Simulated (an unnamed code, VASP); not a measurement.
# CsH3: VASP beside the unnamed code

```xyz
4
Lattice="7.9858 0.0000 0.0000 -3.9929 6.9159 0.0000 0.0000 0.0000 5.6037" Properties=species:S:1:pos:R:3 pbc="T T T"
Cs    0.0000    4.6106    0.0000
H     0.0000    0.0000    3.1768
H     0.0000    0.0000    2.4269
H     0.0000    4.6106    2.8018
```

Alike in both runs: functional PBE; k mesh 6 × 6 × 6; occupations gaussian, width 0.02 eV; no spin polarisation.

The unnamed code relaxed the structure, and its values are those at the end. VASP's run is a single point on that final structure, the one shown.

|  | VASP | unnamed code |
| --- | --- | --- |
| version | VASP 6.6.1 | unnamed code |
| potentials or method | VASP PAW PBE potentials, release 64 (Cs_sv, H) | scalar-relativistic, plane waves, PAW |
| plane-wave cutoff (eV) | 520 | 420 |
| valence electrons in the cell | 12 | 12 |

The unnamed code gave:

```
gap on the k mesh at the Fermi level (eV) : 1.51
least direct gap on the mesh (eV)         : 1.52
pressure (GPa)                            : 0.0
rms of the force components (eV/Å)        : 0.004
```

Problem. Which values does VASP return?

Solution. gap on the k mesh at the Fermi level (eV): 1.49; least direct gap on the mesh (eV): 1.50; pressure (GPa): 0.0; rms of the force components (eV/Å): 0.009.

The functional is the same, so the differences come from potentials, cutoffs and numerics.

Spin-orbit coupling is off throughout.

Time and hardware:

|  | VASP | unnamed code |
| --- | --- | --- |
| wall time | not given | 16 s |
| run on | 1 core | 1 thread |
| processor | AMD EPYC 7R43 (Zen 3) | Arm Neoverse V2 |
| launch command | `mpirun -np 1 vasp_std > vasp.out` | `dft run input.yaml --threads 1 --pin off --max-ram 2048MiB --backend cpu --events-out ev --progress --plain --runs-dir out` |

Each time is that of a single run on a shared host, so it is rough. The unnamed code's time covers its whole relaxation, of 2 steps. The unnamed code was a development build. These times show the scale of the cost.
